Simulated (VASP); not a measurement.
Here is a VASP 6.6.1 calculation.

File INCAR:

```
PREC = Accurate ; ENCUT = 520
EDIFF = 1E-6 ; ISMEAR = -1
SIGMA = 0.05 ; LREAL = F
LASPH = T ; NELM = 150
ALGO = Fast ; ISIF = 2
LWAVE = F ; LCHARG = F
ISPIN = 2 ; MAGMOM = 0 0 1 1
LORBIT = 11 ; LMAXMIX = 4
GGA = PS ; NBANDS = 27
```

The input KPOINTS:

```
Automatic mesh
0
Gamma
  8 8 5
```

The input POSCAR:

```
NiSb
1.0
    3.9280000000      0.0000000000      0.0000000000
   -1.9640000000      3.4017477861      0.0000000000
    0.0000000000      0.0000000000      5.1200000000
Sb Ni
2 2
Direct
    0.6653170000      0.3352620000      0.7536850000
    0.3395280000      0.6669140000      0.2449290000
    0.0016720000      0.0146190000      0.5026020000
   -0.0027640000     -0.0034110000     -0.0048130000
```

Potentials or basis: VASP PAW PBE potentials, release 64 (Sb, Ni).

Launch:

```bash
$ cat potpaw_PBE.64/Sb/POTCAR potpaw_PBE.64/Ni/POTCAR > POTCAR
$ mpirun -np 1 vasp_std > vasp.out
```

(1) Predict the pressure.

(2) Estimate the band gap on the k mesh.

(3) Estimate the net moment.

(4) What does it give for the largest force?

## Answers

(1) -1.8 GPa.

(2) zero (filled and empty bands overlap).

(3) 0.00 μB per cell.

(4) 0.332 eV/Å.

Caveat: the cell differs from its parent crystal (atoms moved at random); the moments typed at the start vanished in this run; the PAW data sets were made with another functional, which shifts forces and pressure a little; spin-orbit coupling is left out, which moves the levels of the heavy elements.

Cost: the PBEsol single point behind this (4 atoms in its input) took 15 min (wall time) on one MPI rank of virtual AMD Turin. The host was shared with other jobs.
